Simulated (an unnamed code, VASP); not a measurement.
## One calculation of TiAl3H, two programs

Contents of INCAR:

```
SYSTEM = TiAl3H
PREC     = Accurate       ! precision mode
ENCUT    = 520            ! plane-wave cutoff, eV
EDIFF    = 1E-6           ! SCF threshold, eV
ISMEAR   = 0              ! smearing method
SIGMA    = 0.1            ! smearing width, eV
LREAL    = .FALSE.        ! projectors in reciprocal space
LASPH    = .TRUE.         ! aspherical terms in the spheres
NELM     = 60             ! most SCF steps
ALGO     = Normal         ! electronic algorithm
ISIF     = 2              ! what is computed and relaxed
LWAVE    = .FALSE.        ! write WAVECAR
LCHARG   = .FALSE.        ! write CHGCAR
LDIPOL   = .TRUE.       
IDIPOL   = 3            
DIPOL    = 0.5 0.5 0.307
GGA      = CA             ! functional
NBANDS   = 33             ! bands
```

File KPOINTS:

```
Automatic mesh
0
G
  6 6 1
  0 0 0
```

POSCAR

```
TiAl3H
1.0
    5.0133158832      0.0000000000      0.0000000000
    2.1650041019      4.5217356605      0.0000000000
    0.0000000000      0.0000000000     22.0677223531
Al Ti H
6 2 2
Direct
    0.5000000000      0.0000000000      0.1812602105
    0.0000000000      0.5000000000      0.1812602105
    0.0000000000      0.0000000000      0.2418017965
    0.0000000000      0.5000000000      0.3061179612
    0.5000000000      0.0000000000      0.3061179612
    0.5000000000      0.5000000000      0.3655892631
    0.5000000000      0.5000000000      0.2418017965
    0.0000000000      0.0000000000      0.3624433202
    0.0000000000     -0.1177863142      0.4439843041
    0.0000000000      0.1177863142      0.4439843041
```

Input for the unnamed code:

```yaml
crystal:
  lattice:
    - [5.0133158832, 0.0, 0.0]
    - [2.1650041019, 4.5217356605, 0.0]
    - [0.0, 0.0, 22.0677223531]
  atoms:
    - { symbol: Al, position: [0.5, 0.0, 0.1812602105] }
    - { symbol: Al, position: [0.0, 0.5, 0.1812602105] }
    - { symbol: Ti, position: [0.5, 0.5, 0.2418017965] }
    - { symbol: Al, position: [0.0, 0.0, 0.2418017965] }
    - { symbol: Al, position: [0.0, 0.5, 0.3061179612] }
    - { symbol: Al, position: [0.5, 0.0, 0.3061179612] }
    - { symbol: Ti, position: [0.0, 0.0, 0.3624433202] }
    - { symbol: Al, position: [0.5, 0.5, 0.3655892631] }
    - { symbol: H, position: [0.0, -0.1177863142, 0.4439843041] }
    - { symbol: H, position: [0.0, 0.1177863142, 0.4439843041] }
basis:
  ecutwfc: 420
kpoints:
  mp_grid: { grid: [6, 6, 1] }
hamiltonian:
  xc: lda
  pseudopotentials: { kind: paw, paw: { folder: soft_1 } }
scf:
  occupations: { method: gaussian, width: 0.1 }
output:
  forces: true
  eigenvalues: true
efield:
  axis: 3
  dipole_correction: true
  ramp_width: 0.04
```

Alike in both runs: task single point; functional LDA; k mesh 6 × 6 × 1; occupations gaussian, width 0.1 eV; no spin polarisation.

|  | VASP | unnamed code |
| --- | --- | --- |
| version | VASP 6.6.1 | unnamed code |
| potentials or method | VASP PAW LDA potentials, release 64 (Al, Ti_sv, H) | scalar-relativistic, plane waves, PAW |
| plane-wave cutoff (eV) | 520 | 420 |
| valence electrons in the cell | 44 | 44 |

|  | VASP | unnamed code | unnamed code less VASP |
| --- | --- | --- | --- |
| gap on the k mesh at the Fermi level (eV) | none | none | - |
| rms of the force components (eV/Å) | 0.516 | 0.517 | +0.0012 |

The unnamed code warns that its potentials were made for another functional, while VASP's fit it. LDA's correlation is that of Perdew and Zunger in VASP and of Perdew and Wang (1992) in the unnamed code. A gap of «none» marks a metal or a gap that the smearing closes.

How long it took:

|  | unnamed code | VASP |
| --- | --- | --- |
| wall time | 37 s | not given |
| run on | 1 thread | 1 core |
| processor | Arm Neoverse V1 | Intel Xeon 6975P-C (Granite Rapids) |
| launch command | `dft run input.yaml --threads 1 --pin off --max-ram 3072MiB --backend cpu --events-out ev --progress --plain --runs-dir out` | `mpirun -np 1 vasp_std > vasp.out` |

Each time is that of a single run on a host shared with other jobs, which can slow it. A time includes anything else that the run computed. The unnamed code was a development build.
